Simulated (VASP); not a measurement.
# SrTiNO2 (P1) in VASP: single point with LDA

Aim: the single point of SrTiNO2 with LDA.

Everything below comes from runs of VASP 6.6.1. Logs are shortened: lines on timing, memory, paths and dates and some standing lists are left out, and cuts for length are marked.

## Step 1: The cell of the first run

The typed cell holds 5 atoms: a = 4.011 Å, b = 3.843 Å, c = 3.954 Å, α = 90.70°, β = 89.00°, γ = 91.73°.

## Step 2: Single point, LDA

Contents of INCAR:

```
  ALGO = Normal
  EDIFF = 1E-6
  ENCUT = 520
  GGA = CA
  GGA_COMPAT = False
  ISIF = 2
  ISMEAR = -1
  LASPH = True
  LCHARG = True
  LELF = True
  LREAL = False
  LVHAR = True
  LWAVE = False
  NBANDS = 28
  NELM = 120
  PREC = Accurate
  SIGMA = 0.1
```

Contents of KPOINTS:

```
Automatic mesh
0
Gamma
  5 5 5
  0.5 0 0
```

Contents of POSCAR:

```
SrTiNO2
1.0
    4.0105410000     -0.0592570000      0.0346850000
   -0.0592570000      3.8423150000     -0.0236070000
    0.0346850000     -0.0236070000      3.9536900000
Sr Ti O N
1 1 2 1
Direct
    0.4767010000      0.5058920000      0.5093370000
    0.9790230000      0.0281480000      0.9899590000
    0.4762310000      0.9866140000      0.9893590000
    0.9656210000      0.4826420000      0.9938980000
    0.0320230000      0.9597690000      0.4583010000
```

Potentials or basis: VASP PAW LDA potentials, release 64 (Sr_sv, Ti_sv, O, N).

The run is started by

```console
cat potpaw_LDA.64/Sr_sv/POTCAR potpaw_LDA.64/Ti_sv/POTCAR potpaw_LDA.64/O/POTCAR potpaw_LDA.64/N/POTCAR > POTCAR
mpirun -np 1 vasp_std > vasp.out
```

OUTCAR:

```text
EDIFF = 1E-6
   ENCUT = 520
   GGA = CA
   ISIF = 2
   ISMEAR = -1
   LASPH = True
   LREAL = False
   NELM = 120
   PREC = Accurate

 ion  position               nearest neighbor table
   1  0.477  0.506  0.509-   5 2.54   3 2.63   5 2.72   4 2.77   3 2.77   3 2.78   4 2.78   5 2.79
                             4 2.81   3 2.85   4 2.91   5 3.11   2 3.27   2 3.38   2 3.39   2 3.39
   2  0.979  0.028  0.990-   4 1.75   5 1.89   3 2.01   3 2.02   4 2.10   5 2.12   1 3.27   1 3.38
                             1 3.39   1 3.39   1 3.41   1 3.41   1 3.47   1 3.57
   3  0.476  0.987  0.989-   2 2.01   2 2.02   1 2.63   1 2.77   1 2.78   1 2.85
   4  0.966  0.483  0.994-   2 1.75   2 2.10   1 2.77   1 2.78   1 2.81   1 2.91
   5  0.032  0.960  0.458-   2 1.89   2 2.12   1 2.54   1 2.72   1 2.79   1 3.11

  LATTYP: Found a triclinic cell.
 ALAT       =     8.7897352332
 B/A-ratio  =     1.0104300261
 C/A-ratio  =     1.3240776124
 COS(alpha) =     0.0024374057
 COS(beta)  =     0.5877054333
 COS(gamma) =     0.8077231735

  Lattice vectors:

 A1 = (  -7.9618250000,  -3.7238010000,  -0.0457630000)
 A2 = (  -7.9863970000,   0.0949070000,   3.8843200000)
 A3 = (  -3.9613970000,  -7.5781590000,  -7.8948510000)

Analysis of symmetry for initial positions (statically):
=====================================================================
 Subroutine PRICEL returns:
 Original cell was already a primitive cell.

 Routine SETGRP: Setting up the symmetry group for a
 triclinic supercell.

 Subroutine GETGRP returns: Found  1 space group operations
 (whereof  1 operations were pure point group operations)
 out of a pool of  2 trial point group operations.

The static configuration has the point symmetry C_1 .

Analysis of symmetry for dynamics (positions and initial velocities):
=====================================================================
 Subroutine PRICEL returns:
 Original cell was already a primitive cell.

 Routine SETGRP: Setting up the symmetry group for a
 triclinic supercell.

 Subroutine GETGRP returns: Found  1 space group operations
 (whereof  1 operations were pure point group operations)
 out of a pool of  2 trial point group operations.

The dynamic configuration has the point symmetry C_1 .

 Subroutine INISYM returns: Found  1 space group operations
 (whereof  1 operations are pure point group operations),
 and found     1 'primitive' translations

[... 98 lines left out ...]
   ENCUT  =  520.0 eV  38.22 Ry    6.18 a.u.   7.46  7.15  7.35*2*pi/ulx,y,z
   NELM   =    120;   NELMIN=  2; NELMDL= -5     # of ELM steps
   EDIFF  = 0.1E-05   stopping-criterion for ELM
   LREAL  =      F    real-space projection
   EDIFFG = 0.1E-04   stopping-criterion for IOM
   NSW    =      0    number of steps for IOM
   IBRION =     -1    ionic relax: 0-MD 1-quasi-New 2-CG
   NFREE  =      0    steps in history (QN), initial steepest desc. (CG)
   ISIF   =      2    stress and relaxation
   ISYM   =      2    0-nonsym 1-usesym 2-fastsym
   POTIM  = 0.5000    time-step for ionic-motion
   TEBEG  =    0.0;   TEEND  =   0.0 temperature during run
   PSTRESS=    0.0 pullay stress
   NELECT =      39.0000    total number of electrons
   NUPDOWN=      -1.0000    fix difference up-down
   EMIN   =  10.00;   EMAX   =-10.00  energy-range for DOS
   EFERMI =   0.00;   METHOD = LEGACY
   ISMEAR =    -1;   SIGMA  =   0.10  broadening in eV -4-tet -1-fermi 0-gaus
   EFERMI_NEDOS =   21; number of points for ismear=-14 and -15
   IALGO  =     38    algorithm
   IMIX   =      4    mixing-type and parameters
     AMIX     =   0.40;   BMIX     =  1.00
     AMIX_MAG =   1.60;   BMIX_MAG =  1.00
  volume/ion in A,a.u.               =      12.18        82.20
  Fermi-wavevector in a.u.,A,eV,Ry     =   1.411061  2.666519 27.090482  1.991094
  Thomas-Fermi vector in A             =   2.532951
   LORBIT       =      0    0 simple, 1 ext, 2 COOP (PROOUT), +10 PAW based schemes
   GGA     = CA    functional components
   LHFCALC =     F    Hartree Fock is set to
   AEXX    =    0.0000 exact exchange contribution
   IVDW    =     0    specifies the selected vdW correction
   LEPSILON=     F    determine dielectric tensor
   LRPA    =     F    only Hartree local field effects (RPA)
 non-spin polarized calculation
  energy-cutoff  :      520.00
  volume of cell :       60.90
 maximum number of plane-waves:      1654
 NGX is ok and might be reduce to    30
   NGX = 15   NGY = 15   NGZ = 15

 number of electron      39.0000009 magnetization

 Free energy of the ion-electron system (eV)
  ---------------------------------------------------
  ext. energy  EPLUGINS =         0.00000000
  ---------------------------------------------------
  free energy    TOTEN  =       -42.01484086 eV

  energy without entropy =      -41.91237516  energy(sigma->0) =      -41.96360801

 E-fermi :   4.0581     XC(G=0): -11.6926

 val. band max:        4.0543266817   @ k =  -0.1000  -0.2000   0.2000
 cond. band min:       4.0688597086   @ k =   0.1000  -0.2000   0.2000
 fundamental gap:      0.0145330270
 Fermi energy:         4.0580921641

 k-point     1 :       0.1000   -0.0000    0.0000
  band No.  band energies     occupation
      1     -51.2940      2.00000
      2     -28.6379      2.00000
      3     -28.1598      2.00000
      4     -27.9821      2.00000
      5     -27.8993      2.00000
      6     -13.2887      2.00000
[... 733 lines left out ...]
     27      11.7551      0.00000
     28      12.1367      0.00000

 [... further k-points ...]

------------------------ aborting loop because EDIFF is reached ----------------------------------------

  FORCE on cell =-STRESS in cart. coord.  units (eV):
  Direction    XX          YY          ZZ          XY          YZ          ZX
  --------------------------------------------------------------------------------------
  -------------------------------------------------------------------------------------
  Total       -2.8229266      3.5008103     -1.4254676      0.7848430      0.0169376     -0.1091696
  in kB      -74.2606596     92.0932497    -37.4987297     20.6462896      0.4455658     -2.8718457
  external PRESSURE =      -6.5553799 kB  Pullay stress =       0.0000000 kB

 VOLUME and BASIS-vectors are now :
 -----------------------------------------------------------------------------
  energy-cutoff  :      520.00
  volume of cell :       60.90
      direct lattice vectors                 reciprocal lattice vectors
     4.010541000 -0.059257000  0.034685000     0.249418283  0.003833279 -0.002165213
    -0.059257000  3.842315000 -0.023607000     0.003833279  0.260328226  0.001520759
     0.034685000 -0.023607000  3.953690000    -0.002165213  0.001520759  0.252956352

 POSITION                                       TOTAL-FORCE (eV/Angst)
 -----------------------------------------------------------------------------------
      1.89952      1.90352      2.01835         0.226135      0.011401     -0.312863
      3.95908      0.02677      3.94728        -0.049643     -2.071884     -0.192807
      1.88580      3.73931      3.90485         0.699774      0.120762     -0.428094
      3.87854      1.77378      3.95166        -0.012557      1.466282     -0.510906
      0.08745      3.67502      1.79043        -0.863710      0.473438      1.444670
 -----------------------------------------------------------------------------------
    total drift:                               -0.000491      0.000215      0.000952

  FREE ENERGIE OF THE ION-ELECTRON SYSTEM (eV)
  ---------------------------------------------------
  free  energy   TOTEN  =       -42.0148408621 eV

  energy  without entropy=      -41.9123751567  energy(sigma->0) =      -41.96360801
```

OSZICAR:

```text
N       E                     dE             d eps       ncg     rms          rms(c)
DAV:   1     0.389610498930E+03    0.38961E+03   -0.18984E+04  3536   0.148E+03
DAV:   2    -0.965326847600E+01   -0.39926E+03   -0.38125E+03  3868   0.421E+02
DAV:   3    -0.483696374471E+02   -0.38716E+02   -0.38090E+02  4572   0.128E+02
DAV:   4    -0.502509297995E+02   -0.18813E+01   -0.18716E+01  5660   0.250E+01
DAV:   5    -0.502922711419E+02   -0.41341E-01   -0.41328E-01  4848   0.324E+00    0.281E+01
DAV:   6    -0.423385786261E+02    0.79537E+01   -0.46331E+01  5400   0.599E+01    0.167E+01
DAV:   7    -0.421735249834E+02    0.16505E+00   -0.99475E+00  4864   0.255E+01    0.122E+01
DAV:   8    -0.420751838713E+02    0.98341E-01   -0.15225E+00  4508   0.127E+01    0.269E+00
DAV:   9    -0.420177737815E+02    0.57410E-01   -0.45090E-01  4572   0.623E+00    0.723E-01
DAV:  10    -0.420173455345E+02    0.42825E-03   -0.37614E-02  4692   0.120E+00    0.704E-01
DAV:  11    -0.420152017907E+02    0.21437E-02   -0.12735E-02  4520   0.104E+00    0.255E-01
DAV:  12    -0.420149179929E+02    0.28380E-03   -0.32495E-03  5152   0.519E-01    0.998E-02
DAV:  13    -0.420148562166E+02    0.61776E-04   -0.81572E-04  3972   0.191E-01    0.409E-02
DAV:  14    -0.420148402594E+02    0.15957E-04   -0.18095E-04  5604   0.996E-02    0.186E-02
DAV:  15    -0.420148410842E+02   -0.82478E-06   -0.16293E-05  4164   0.288E-02    0.662E-03
DAV:  16    -0.420148408621E+02    0.22207E-06   -0.18219E-06  2648   0.118E-02
   1 F= -.42014841E+02 E0= -.41963608E+02  d E =-.102466E+00
```

Run time: 2 min. Hardware: 1 thread of Intel Xeon 8481C, shared host; peak memory 0.23 GiB.

What came out:

- Free energy: -42.0148 eV
- Pressure: -0.7 GPa
- Largest force: 2.081 eV/Å
- Band gap on the k mesh: zero (an odd number of electrons rules out a gap without spin polarisation)

Forces on the atoms (eV/Å):
```
Sr   0.226  0.011 -0.313
Ti  -0.050 -2.072 -0.193
O    0.700  0.121 -0.428
O   -0.013  1.466 -0.511
N   -0.864  0.473  1.445
```

Stress tensor (GPa, compression positive):
```
-7.43  2.06 -0.29
 2.06  9.21  0.04
-0.29  0.04 -3.75
```

Levels at points of the mesh, in eV from the Fermi level:
| k point | band 17 | band 18 | band 19 | band 20 | band 21 | band 22 | band 23 | band 24 |
| --- | --- | --- | --- | --- | --- | --- | --- | --- |
| (0.50, 0.00, 0.00) | -2.27 | -1.42 | -0.46 | -0.36 | 2.94 | 3.66 | 3.94 | 5.33 |

Caveat: the stress differs along the axes, from -7 to 9 GPa; an odd number of electrons without spin polarisation forces a metal; a magnetic or distorted state may lie lower.
